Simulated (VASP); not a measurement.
# HF (P4/nmm) in VASP: relaxation of cell and atoms with PBE

Aim: the relaxation of cell and atoms of HF with PBE.

All numbers are computed with VASP 6.6.1; they aren't measurements. Logs are shortened: lines on timing, memory, paths and dates and some standing lists are left out, and cuts for length are marked.

## 1. The cell of the first run

It takes space group P4/nmm (No. 129, tetragonal). Conventional cell: a = 3.148 Å, b = 3.148 Å, c = 3.978 Å, α = 90.00°, β = 90.00°, γ = 90.00°. Within 2.4 Å of H (site symmetry 4mm) lie 4 F at 1.83 Å. Within 2.4 Å of F (site symmetry -4m2) lie 4 H at 1.83 Å and 4 F at 2.23 Å.

## 2. Relaxation of cell and atoms, PBE

The input, INCAR:

```
SYSTEM = HF
  PREC = Accurate
  ENCUT = 1350
  EDIFF = 1E-7
  ISMEAR = 0
  SIGMA = 0.1
  LREAL = .False.
  LASPH = .True.
  NELM = 120
  ALGO = Normal
  ISIF = 3
  LWAVE = .False.
  LCHARG = .False.
  GGA = PE
  IBRION = 2
  NSW = 90
  EDIFFG = -0.04
  GGA_COMPAT = .False.
  NELMIN = 4
```

The input, KPOINTS:

```
regular mesh
0
Gamma
  6 6 4
  0 0 0
```

The input, POSCAR:

```
HF
1.0
    3.1483949697      0.0000000000      0.0000000000
    0.0000000000      3.1483949697      0.0000000000
    0.0000000000      0.0000000000      3.9782708177
H F
2 2
Direct
    0.0000000000      0.5000000000      0.2351000000
    0.5000000000      0.0000000000      0.7649000000
    0.0000000000      0.0000000000      0.0000000000
    0.5000000000      0.5000000000      0.0000000000
```

Potentials or basis: VASP PAW PBE potentials, release 64 (H_h, F_h).

On the command line:

```console
$ cat potpaw_PBE.64/H_h/POTCAR potpaw_PBE.64/F_h/POTCAR > POTCAR
$ mpirun -np 1 vasp_std > vasp.out
```

OUTCAR:

```text
SYSTEM = HF
   PREC = Accurate
   ENCUT = 1350
   EDIFF = 1E-7
   ISMEAR = 0
   LREAL = .False.
   LASPH = .True.
   NELM = 120
   ISIF = 3
   GGA = PE
   IBRION = 2
   NSW = 90
   EDIFFG = -0.04
   NELMIN = 4

 ion  position               nearest neighbor table
   1  0.000  0.500  0.235-
   2  0.500  0.000  0.765-
   3  0.000  0.000  0.000-
   4  0.500  0.500  0.000-

  LATTYP: Found a simple tetragonal cell.
 ALAT       =     3.1483949697
 C/A-ratio  =     1.2635869565

  Lattice vectors:

 A1 = (   3.1483949697,   0.0000000000,   0.0000000000)
 A2 = (   0.0000000000,   3.1483949697,   0.0000000000)
 A3 = (   0.0000000000,   0.0000000000,   3.9782708177)

Analysis of symmetry for initial positions (statically):
=====================================================================
 Subroutine PRICEL returns:
 Original cell was already a primitive cell.

 Routine SETGRP: Setting up the symmetry group for a
 simple tetragonal supercell.

 Subroutine GETGRP returns: Found 16 space group operations
 (whereof  8 operations were pure point group operations)
 out of a pool of 16 trial point group operations.

The static configuration has the point symmetry D_2d.
 The point group associated with its full space group is D_4h.

Analysis of symmetry for dynamics (positions and initial velocities):
=====================================================================
 Subroutine PRICEL returns:
 Original cell was already a primitive cell.

 Routine SETGRP: Setting up the symmetry group for a
 simple tetragonal supercell.

 Subroutine GETGRP returns: Found 16 space group operations
 (whereof  8 operations were pure point group operations)
 out of a pool of 16 trial point group operations.

The dynamic configuration has the point symmetry D_2d.
 The point group associated with its full space group is D_4h.

 Subroutine INISYM returns: Found 16 space group operations
 (whereof  8 operations are pure point group operations),
 and found     1 'primitive' translations

----------------------------------------------------------------------------------------

                                     Primitive cell

  volume of cell :      39.4342

  direct lattice vectors                    reciprocal lattice vectors
     3.148394970  0.000000000  0.000000000     0.317622157  0.000000000  0.000000000
     0.000000000  3.148394970  0.000000000     0.000000000  0.317622157  0.000000000
     0.000000000  0.000000000  3.978270818     0.000000000  0.000000000  0.251365492

  length of vectors
     3.148394970  3.148394970  3.978270818     0.317622157  0.317622157  0.251365492

  position of ions in fractional coordinates (direct lattice)
     0.000000000  0.500000000  0.235100000
     0.500000000  0.000000000  0.764900000
     0.000000000  0.000000000  0.000000000
     0.500000000  0.500000000  0.000000000

  ion indices of the primitive-cell ions
   primitive index   ion index
                 1           1
                 2           2
                 3           3
                 4           4

----------------------------------------------------------------------------------------

 KPOINTS: regular mesh

Automatic generation of k-mesh.
 Grid dimensions read from file:
 generate k-points for:    6    6    4

 Generating k-lattice:

  Cartesian coordinates                     Fractional coordinates (reciprocal lattice)
     0.052937026  0.000000000  0.000000000     0.166666667  0.000000000  0.000000000
     0.000000000  0.052937026  0.000000000     0.000000000  0.166666667  0.000000000
     0.000000000  0.000000000  0.062841373     0.000000000  0.000000000  0.250000000

  Length of vectors
     0.052937026  0.052937026  0.062841373

  Shift w.r.t. Gamma in fractional coordinates (k-lattice)
     0.000000000  0.000000000  0.000000000

 Subroutine IBZKPT returns following result:
 ===========================================

 Found     30 irreducible k-points:

 Following reciprocal coordinates:
            Coordinates               Weight
  0.000000  0.000000  0.000000      1.000000
  0.166667  0.000000  0.000000      4.000000
  0.333333  0.000000  0.000000      4.000000
  0.500000  0.000000  0.000000      2.000000
  0.166667  0.166667  0.000000      4.000000
  0.333333  0.166667  0.000000      8.000000
[... 16 lines left out ...]
  0.333333  0.000000  0.500000      4.000000
  0.500000  0.000000  0.500000      2.000000
 [... further k-points ...]
   k-points           NKPTS =     30   k-points in BZ     NKDIM =     30   number of bands    NBANDS=     12
   number of dos      NEDOS =    301   number of ions     NIONS =      4
   total plane-waves  NPLWV =  76800
   dimension x,y,z NGX =    40 NGY =   40 NGZ =   48
   dimension x,y,z NGXF=    80 NGYF=   80 NGZF=   96
   ions per type =               2   2
   NGX,Y,Z   is equivalent  to a cutoff of  21.12, 21.12, 20.06 a.u.
   NGXF,Y,Z  is equivalent  to a cutoff of  42.24, 42.24, 40.12 a.u.
 SYSTEM =  HF
   PREC   = accura    normal or accurate (medium, high low for compatibility)
   ISTART =      0    job   : 0-new  1-cont  2-samecut
   ICHARG =      2    charge: 1-file 2-atom 10-const
   ISPIN  =      1    spin polarized calculation?
   LNONCOLLINEAR =      F non collinear calculations
   LSORBIT =      F    spin-orbit coupling
   LASPH  =      T    aspherical Exc in radial PAW
   ENCUT  = 1350.0 eV  99.22 Ry    9.96 a.u.   9.43  9.43 11.92*2*pi/ulx,y,z
   NELM   =    120;   NELMIN=  4; NELMDL= -5     # of ELM steps
   EDIFF  = 0.1E-06   stopping-criterion for ELM
   LREAL  =      F    real-space projection
   EDIFFG = -.4E-01   stopping-criterion for IOM
   NSW    =     90    number of steps for IOM
   IBRION =      2    ionic relax: 0-MD 1-quasi-New 2-CG
   NFREE  =      1    steps in history (QN), initial steepest desc. (CG)
   ISIF   =      3    stress and relaxation
   ISYM   =      2    0-nonsym 1-usesym 2-fastsym
   POTIM  = 0.5000    time-step for ionic-motion
   TEBEG  =    0.0;   TEEND  =   0.0 temperature during run
   PSTRESS=    0.0 pullay stress
   NELECT =      16.0000    total number of electrons
   NUPDOWN=      -1.0000    fix difference up-down
   EMIN   =  10.00;   EMAX   =-10.00  energy-range for DOS
   EFERMI =   0.00;   METHOD = LEGACY
   ISMEAR =     0;   SIGMA  =   0.10  broadening in eV -4-tet -1-fermi 0-gaus
   EFERMI_NEDOS =   21; number of points for ismear=-14 and -15
   IALGO  =     38    algorithm
   IMIX   =      4    mixing-type and parameters
     AMIX     =   0.40;   BMIX     =  1.00
     AMIX_MAG =   1.60;   BMIX_MAG =  1.00
  volume/ion in A,a.u.               =       9.86        66.53
  Fermi-wavevector in a.u.,A,eV,Ry     =   1.211966  2.290284 19.985087  1.468862
  Thomas-Fermi vector in A             =   2.347465
   LORBIT       =      0    0 simple, 1 ext, 2 COOP (PROOUT), +10 PAW based schemes
   GGA     = PE    functional components
   LHFCALC =     F    Hartree Fock is set to
   AEXX    =    0.0000 exact exchange contribution
   IVDW    =     0    specifies the selected vdW correction
   LEPSILON=     F    determine dielectric tensor
   LRPA    =     F    only Hartree local field effects (RPA)
 conjugate gradient relaxation of ions
 non-spin polarized calculation
 Gauss-broadening in eV      SIGMA  =   0.10
  energy-cutoff  :     1350.00
  volume of cell :       39.43
 maximum number of plane-waves:      4472
 NGX is ok and might be reduce to    40
   NGX = 19   NGY = 19   NGZ = 23

--------------------------------------- Ionic step        1  -------------------------------------------

 number of electron      16.0000004 magnetization

 Free energy of the ion-electron system (eV)
  ---------------------------------------------------
  ext. energy  EPLUGINS =         0.00000000
  ---------------------------------------------------
  free energy    TOTEN  =        -9.29434189 eV

  energy without entropy =       -9.29186030  energy(sigma->0) =       -9.29310110

------------------------ aborting loop because EDIFF is reached ----------------------------------------

  FORCE on cell =-STRESS in cart. coord.  units (eV):
  Direction    XX          YY          ZZ          XY          YZ          ZX
  --------------------------------------------------------------------------------------
  -------------------------------------------------------------------------------------
  Total        1.3496962      1.3496962     -6.7518448      0.0000000      0.0000000      0.0000000
  in kB       54.8370191     54.8370191   -274.3217673      0.0000000      0.0000000      0.0000000
  external PRESSURE =     -54.8825763 kB  Pullay stress =       0.0000000 kB
[... 95 lines left out ...]
  FREE ENERGIE OF THE ION-ELECTRON SYSTEM (eV)
  ---------------------------------------------------
  free  energy   TOTEN  =       -11.9519836090 eV

  energy  without entropy=      -11.9519836090  energy(sigma->0) =      -11.95198361

[... ionic steps 4 to 12 ...]

--------------------------------------- Ionic step       13  -------------------------------------------

 number of electron      16.0000004 magnetization

------------------------ aborting loop because EDIFF is reached ----------------------------------------

  FORCE on cell =-STRESS in cart. coord.  units (eV):
  Direction    XX          YY          ZZ          XY          YZ          ZX
  --------------------------------------------------------------------------------------
  -------------------------------------------------------------------------------------
  Total       -0.2752659     -0.2752659      0.0381036      0.0000000     -0.0000000      0.0000000
  in kB      -12.5965339    -12.5965339      1.7436731      0.0000000     -0.0000000      0.0000000
  external PRESSURE =      -7.8164649 kB  Pullay stress =       0.0000000 kB
[... 61 lines left out ...]
  energy  without entropy=      -12.4713377934  energy(sigma->0) =      -12.47133779

--------------------------------------- Ionic step       15  -------------------------------------------

 number of electron      16.0000002 magnetization

 Free energy of the ion-electron system (eV)
  ---------------------------------------------------
  ext. energy  EPLUGINS =         0.00000000
  ---------------------------------------------------
  free energy    TOTEN  =       -12.47161428 eV

  energy without entropy =      -12.47161428  energy(sigma->0) =      -12.47161428

 E-fermi :  -1.9719     XC(G=0):  -8.1904

 val. band max:       -2.4212587655   @ k =   0.5000   0.5000   0.5000
 cond. band min:       0.5381081884   @ k =   0.0000   0.0000   0.0000
 fundamental gap:      2.9593669539
 Fermi energy:        -1.9718501887

 k-point     1 :       0.0000    0.0000    0.0000
  band No.  band energies     occupation
      1     -25.2392      2.00000
      2     -22.2956      2.00000
      3      -6.7840      2.00000
      4      -6.7840      2.00000
      5      -5.3502      2.00000
      6      -3.2664      2.00000
      7      -3.0351      2.00000
      8      -3.0351      2.00000
      9       0.5381      0.00000
     10       0.9580      0.00000
     11       7.5099      0.00000
     12      15.3286      0.00000
[... 331 lines left out ...]
 k-point    24 :       0.5000    0.0000    0.5000
  band No.  band energies     occupation
      1     -23.7476      2.00000
      2     -23.7476      2.00000
      3      -7.0427      2.00000
      4      -7.0427      2.00000
      5      -5.0602      2.00000
      6      -5.0602      2.00000
      7      -4.6059      2.00000
      8      -4.6059      2.00000
      9       5.3349      0.00000
     10       5.3349      0.00000
     11       9.1930      0.00000
     12       9.1930      0.00000

 [... further k-points ...]
[... 5 lines left out ...]
  --------------------------------------------------------------------------------------
  -------------------------------------------------------------------------------------
  Total        0.0376133      0.0376133      0.0121205      0.0000000      0.0000000      0.0000000
  in kB        1.7087010      1.7087010      0.5506097      0.0000000      0.0000000      0.0000000
  external PRESSURE =       1.3226705 kB  Pullay stress =       0.0000000 kB
[... 19 lines left out ...]
  FREE ENERGIE OF THE ION-ELECTRON SYSTEM (eV)
  ---------------------------------------------------
  free  energy   TOTEN  =       -12.4716142773 eV

  energy  without entropy=      -12.4716142773  energy(sigma->0) =      -12.47161428

 reached required accuracy - stopping structural energy minimisation
```

Run time: 6 min. Hardware: 1 thread of Intel Xeon Platinum 8488C (Sapphire Rapids), shared host; peak memory 0.29 GiB.

What came out:

```
Free energy                           : -12.4716 eV
Relaxed volume                        : 8.82 Å³/atom
Relaxed cell                          : a = 3.124 Å, b = 3.124 Å, c = 3.613 Å, α = 90.00°, β = 90.00°, γ = 90.00°
Space group after relaxing (to 0.1 Å) : P4/mmm (No. 123)
Energy gained by relaxing             : 794.3 meV/atom
Ionic steps                           : 15
Pressure after relaxing               : 0.1 GPa
Largest force after relaxing          : 0.010 eV/Å
Band gap on the k mesh                : 2.96 eV (least direct gap 3.57 eV)
```

Forces in eV/Å, atoms in the order of the input:
```
H    0.000  0.000  0.010
H    0.000  0.000 -0.010
F    0.000  0.000  0.000
F    0.000  0.000  0.000
```

Step by step:
```tsv
step	energy change (eV)	largest force (eV/Å)	pressure (GPa)	volume (Å³)
1	0.0000	3.3037	-5.49	39.43
2	-1.3954	2.6782	-8.00	37.41
3	-2.6576	0.7201	-12.50	31.77
4	-3.0218	0.3642	4.03	27.22
5	-3.0219	0.3676	3.80	27.26
6	-3.0628	0.2748	3.02	27.81
7	-3.1326	0.0181	0.84	29.49
8	-3.1393	0.0937	-0.09	30.25
9	-3.1475	0.0942	2.08	30.40
10	-3.1476	0.0943	2.36	30.42
11	-3.1535	0.0879	1.97	30.87
12	-3.1663	0.0677	0.92	32.24
13	-3.1758	0.0227	-0.78	35.01
14	-3.1770	0.0045	0.53	35.38
15	-3.1773	0.0099	0.13	35.27
```

Final structure:
```cif
data_structure
_symmetry_space_group_name_H-M 'P 1'
_symmetry_Int_Tables_number 1
_cell_length_a 3.1245
_cell_length_b 3.1245
_cell_length_c 3.6127
_cell_angle_alpha 90.000
_cell_angle_beta 90.000
_cell_angle_gamma 90.000
_cell_volume 35.27
loop_
_atom_site_label
_atom_site_type_symbol
_atom_site_fract_x
_atom_site_fract_y
_atom_site_fract_z
_atom_site_occupancy
H1 H 0.00000 0.50000 0.99880 1
H2 H 0.50000 0.00000 0.00120 1
F1 F 0.00000 0.00000 0.00000 1
F2 F 0.50000 0.50000 0.00000 1
```

Levels at points of the mesh, in eV from the valence-band top:
```tsv
k point	band 4	band 5	band 6	band 7	band 8	band 9	band 10	band 11	band 12
(0.00, 0.00, 0.00)	-4.36	-2.93	-0.85	-0.61	-0.61	2.96	3.38	9.93	17.75
(0.50, 0.00, 0.00)	-4.69	-2.66	-2.66	-1.83	-1.83	7.34	7.34	12.81	12.81
(0.50, 0.50, 0.00)	-7.77	-1.67	-1.67	0.00	0.00	9.70	9.70	14.50	14.50
(0.00, 0.00, 0.50)	-4.33	-3.56	-0.98	-0.61	-0.61	3.09	4.20	9.57	19.88
(0.50, 0.00, 0.50)	-4.62	-2.64	-2.64	-2.18	-2.18	7.76	7.76	11.61	11.61
(0.50, 0.50, 0.50)	-7.70	-1.94	-1.94	0.00	0.00	10.09	10.09	12.12	12.12
```
